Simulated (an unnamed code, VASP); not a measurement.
## Two plane-wave programs on BaS

```
Ba S
1.0
     0.00000    3.19375    3.19375
     3.19375    0.00000    3.19375
     3.19375    3.19375    0.00000
Ba S
1 1
Direct
  0.00000 0.00000 0.00000
  0.50000 0.50000 0.50000
```

Alike in both runs: task electric field gradients; functional PBE; k mesh 8 × 8 × 8; occupations fermi-dirac, width 0.02 eV; no spin polarisation.

```csv
,VASP,unnamed code
version,VASP 6.6.1,unnamed code
potentials or method,"VASP PAW PBE potentials, release 64 (Ba_sv, S)","PAW with the unnamed code's default frozen-core files, scalar-relativistic"
plane-wave cutoff (eV),520,420
valence electrons in the cell,16,16
```

```tsv
	VASP	unnamed code	unnamed code less VASP
gap on the k mesh at the Fermi level (eV)	2.11	2.21	+0.099
pressure (GPa)	1.4	0.8	-0.59
```

With one functional, cell and mesh, what is left measures potentials, basis and numerics.

Spin-orbit coupling is off throughout.
